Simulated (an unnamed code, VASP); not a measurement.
ZrTi3N4 in VASP and in the unnamed code

```
Zr Ti N
1.0
     4.35588    0.00000    0.00000
     0.00000    4.35588    0.00000
     0.00000    0.00000    4.35588
Zr Ti N
1 3 4
Direct
  0.50000 0.50000 0.50000
  0.00000 0.00000 0.50000
  0.50000 0.00000 0.00000
  0.00000 0.50000 0.00000
  0.50000 0.50000 0.00000
  0.00000 0.50000 0.50000
  0.50000 0.00000 0.50000
  0.00000 0.00000 0.00000
```

Alike in both runs: task relaxation of cell and atoms; functional PBE; k mesh 10 × 10 × 10; occupations gaussian, width 0.1 eV; no spin polarisation.

|  | VASP | unnamed code |
| --- | --- | --- |
| version | VASP 6.6.1 | unnamed code |
| potentials or method | VASP PAW PBE potentials, release 64 (Zr_sv, Ti_sv, N) | scalar-relativistic, plane waves, PAW |
| plane-wave cutoff (eV) | 600 | 420 |
| valence electrons in the cell | 68 | 68 |

The unnamed code gave:

* gap on the k mesh at the Fermi level, each at its own relaxed structure (eV): none
* relaxed volume (Å³/atom): 10.33
* relaxed length of the cell vector where the two differ most in proportion (Å): 4.356

Question: Which values does VASP return?

Answer: gap on the k mesh at the Fermi level, each at its own relaxed structure (eV): none; relaxed volume (Å³/atom): 10.34; relaxed length of the cell vector where the two differ most in proportion (Å): 4.358.

A gap of «none» marks a metal or a gap that the smearing closes.

Cost of the runs:

|  | VASP | unnamed code |
| --- | --- | --- |
| wall time | not given | 48 s |
| run on | 1 core | 1 thread |
| processor | Intel Xeon 6975P-C (Granite Rapids) | Intel Xeon Platinum 8259CL (Skylake/Cascade Lake) |
| launch command | `mpirun -np 1 vasp_std > vasp.out` | `dft run input.yaml --threads 1 --pin off --max-ram 2560MiB --backend cpu --events-out ev --progress --plain --runs-dir out` |

Each run was timed once on a host shared with other jobs, which can slow it. The unnamed code's time covers its whole relaxation, of 3 steps. The unnamed code was a development build. These times show the scale of the cost.
